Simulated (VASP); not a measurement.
A run of VASP 6.6.1 is set up as follows.

File POSCAR:

```
Ti
1.0
    0.0000000000      1.9285000000      2.0300000000
    1.9285000000      0.0000000000      2.0300000000
    1.9285000000      1.9285000000      0.0000000000
Ti
1
Direct
    0.0000000000      0.0000000000      0.0000000000
```

The input INCAR.step1:

```
PREC     = Accurate       # precision mode
ENCUT    = 520            # plane-wave cutoff, eV
ISMEAR   = 0              # smearing method
SIGMA    = 0.15           # smearing width, eV
LREAL    = False          # projectors in reciprocal space
LASPH    = True           # aspherical terms in the spheres
NELM     = 100            # most SCF steps
NBANDS   = 12             # bands
GGA      = PE             # functional
ALGO     = Normal         # electronic algorithm
EDIFF    = 1E-4           # SCF threshold, eV
LWAVE    = True           # write WAVECAR
LCHARG   = False          # write CHGCAR
```

Contents of INCAR.step2:

```
PREC     = Accurate       # precision mode
ENCUT    = 520            # plane-wave cutoff, eV
EDIFF    = 1E-7           # SCF threshold, eV
ISMEAR   = 0              # smearing method
SIGMA    = 0.15           # smearing width, eV
LREAL    = False          # projectors in reciprocal space
LASPH    = True           # aspherical terms in the spheres
NELM     = 100            # most SCF steps
ALGO     = Normal         # electronic algorithm
ISIF     = 2              # what is computed and relaxed
LWAVE    = False          # write WAVECAR
LCHARG   = False          # write CHGCAR
METAGGA  = R2SCAN         # meta-GGA
LMIXTAU  = True         
NBANDS   = 12             # bands
ISTART   = 1
```

Contents of KPOINTS:

```
Automatic mesh
0
Gamma
  20 20 20
```

Potentials or basis: VASP PAW PBE potentials, release 64 (Ti_sv).

Command:

```sh
$ cat potpaw_PBE.64/Ti_sv/POTCAR > POTCAR
$ cp INCAR.step1 INCAR
$ mpirun -np 1 vasp_std > vasp.out
$ cp INCAR.step2 INCAR
$ mpirun -np 1 vasp_std > vasp.out
```

Problem. What does it give for the band gap on the k mesh?

Solution. Zero (bands 6 and 7 overlap by 1.58 eV).

Problem. What does it give for the pressure?

Solution. 20.0 GPa.

Stress tensor (GPa, compression positive):
```
20.43  0.00  0.00
 0.00 20.43  0.00
 0.00  0.00 19.07
```

Caveat: the cell differs from its parent crystal (strain -0.050 along x and y, +0.000 along z); the cell stands under pressure; the PAW data sets were made with another functional, which shifts forces and pressure a little.

The r2SCAN single point behind this took 7.3 min on one MPI rank of Intel Xeon Platinum 8375C (Ice Lake). The host was shared with other jobs, which can slow a run.
